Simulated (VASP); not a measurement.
Input of a VASP 6.6.1 run:

File INCAR:

```
SYSTEM = ZrSe2
  PREC = Accurate
  ENCUT = 400
  EDIFF = 1E-6
  ISMEAR = 0
  SIGMA = 0.02
  LREAL = .FALSE.
  LASPH = .TRUE.
  NELM = 120
  ALGO = Normal
  ISIF = 2
  LWAVE = .FALSE.
  LCHARG = .FALSE.
  LDIPOL = .TRUE.
  IDIPOL = 3
  DIPOL = 0.5 0.5 0.500
  GGA = PE
  IVDW = 12
  NBANDS = 19
  GGA_COMPAT = .FALSE.
  NELMDL = -8
```

The input KPOINTS:

```
Automatic mesh
0
G
  9 9 1
  0 0 0
```

POSCAR

```
ZrSe2
1.0
    3.5180000000      0.0000000000      0.0000000000
   -1.7590000000      3.0466773705      0.0000000000
    0.0000000000      0.0000000000     32.0000000000
Zr Se
1 2
Direct
    0.0000000000      0.0000000000      0.5000000000
    0.3333333333      0.6666666667      0.5542812500
    0.3333333333      0.6666666667      0.4457187500
```

Potentials or basis: VASP PAW PBE potentials, release 64 (Zr_sv, Se).

Run with:

```sh
$ cat potpaw_PBE.64/Zr_sv/POTCAR potpaw_PBE.64/Se/POTCAR > POTCAR
$ mpirun -np 1 vasp_std > vasp.out
```

Task: Predict the band gap on the k mesh.

Result: 0.58 eV, indirect (least direct gap 0.74 eV).

Task: Estimate the dispersion energy per atom.

Result: -0.302 eV.

Task: What does it give for the largest force?

Result: 0.006 eV/Å.

Forces in eV/Å, atoms in the order of the input:
```
Zr   0.000  0.000  0.000
Se   0.000  0.000 -0.006
Se   0.000  0.000  0.006
```

Cost: the PBE+D3(BJ) single point behind this (3 atoms in its input) took 90 s of wall time on one MPI rank of Intel Xeon Platinum 8259CL (Skylake/Cascade Lake). The host was shared with other jobs, which can slow a run.
